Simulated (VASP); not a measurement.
CsI, 4 atoms in the cell. The structure is hexagonal, space group P6_3/mmc (No. 194). Conventional cell: a = 5.429 Å, b = 5.429 Å, c = 9.526 Å, α = 90.00°, β = 90.00°, γ = 120.00°. Cs (site symmetry -3m) has 6 I at 3.94 Å and 2 Cs at 4.76 Å within 5.2 Å. Within 5.2 Å of I (site symmetry -6m2) lie 6 Cs at 3.94 Å. 

| Item | Value |
| --- | --- |
| Program | VASP 6.6.1 |
| Task | single point |
| Functional | PBE |
| Potentials or basis | VASP PAW PBE potentials, release 64 (Cs_sv, I) |
| Cutoff | 500 eV |
| k mesh | 6 × 6 × 4 |
| Occupations | fermi-dirac, width 0.02 eV |
| Spin | no spin polarisation |
| Dipole correction | no |
| Further INCAR settings | ALGO = Normal; EDIFF = 1e-06; NBANDS = 24 |

Potentials or basis: VASP PAW PBE potentials, release 64 (Cs_sv, I).

Launch:

```sh
$ cat potpaw_PBE.64/Cs_sv/POTCAR potpaw_PBE.64/I/POTCAR > POTCAR
$ mpirun -np 1 vasp_std > vasp.out
```

Hardware: 1 thread of AMD EPYC 9R45 96-Core Processor (Zen 5) (shared host).

**Question.** Estimate the wall time of this run.

**Answer.** Run time: 69 s on 1 thread of AMD EPYC 9R45 96-Core Processor (Zen 5) (shared host), peak memory 0.34 GiB. Counts: scf iterations 14, k points 21.
